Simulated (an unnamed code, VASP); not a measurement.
# Two plane-wave programs on Zr

The input INCAR:

```
SYSTEM = Zr
  PREC = Accurate
  ENCUT = 520
  EDIFF = 1E-6
  ISMEAR = 0
  SIGMA = 0.1
  LREAL = .False.
  LASPH = .True.
  NELM = 60
  ALGO = Fast
  ISIF = 2
  LWAVE = .False.
  LCHARG = .False.
  GGA = PS
  NBANDS = 12
```

Contents of KPOINTS:

```
Automatic mesh
0
Gamma
  14 14 14
  0 0 0
```

Contents of POSCAR:

```
Zr
1.0
   -1.8912147000      1.8951786000      1.8732414000
    1.9131519000     -1.8589786000      1.8589786000
    1.8692775000      1.8370414000     -1.8370414000
Zr
1
Direct
    0.0000000000      0.0000000000      0.0000000000
```

Input for the unnamed code:

```yaml
crystal:
  lattice:
    - [-1.8912147, 1.8951786, 1.8732414]
    - [1.9131519, -1.8589786, 1.8589786]
    - [1.8692775, 1.8370414, -1.8370414]
  atoms:
    - { symbol: Zr, position: [0.0, 0.0, 0.0] }
basis:
  ecutwfc: 420
kpoints:
  mp_grid: { grid: [14, 14, 14] }
hamiltonian:
  xc: pbesol
scf:
  occupations: { method: gaussian, width: 0.1 }
output:
  forces: true
  stress: true
  eigenvalues: true
  populations: true
```

Alike in both runs: task single point; functional PBEsol; k mesh 14 × 14 × 14; occupations gaussian, width 0.1 eV; no spin polarisation.

```csv
,VASP,unnamed code
version,VASP 6.6.1,unnamed code
potentials or method,"VASP PAW PBE potentials, release 64 (Zr_sv), cutoff 520 eV","scalar-relativistic, plane waves, PAW"
valence electrons in the cell,12,12
```

```tsv
	VASP	unnamed code	unnamed code less VASP
gap on the k mesh at the Fermi level (eV)	none	none	-
pressure (GPa)	-13.0	-13.0	-0.06
traceless stress, the component that is largest in VASP (GPa)	-0.46	-0.46	+0.002
```

VASP's potentials were made for PBE, not for PBEsol. A gap of «none» marks a metal or a gap that the smearing closes. The functional is the same, so the differences come from potentials, cutoffs and numerics.
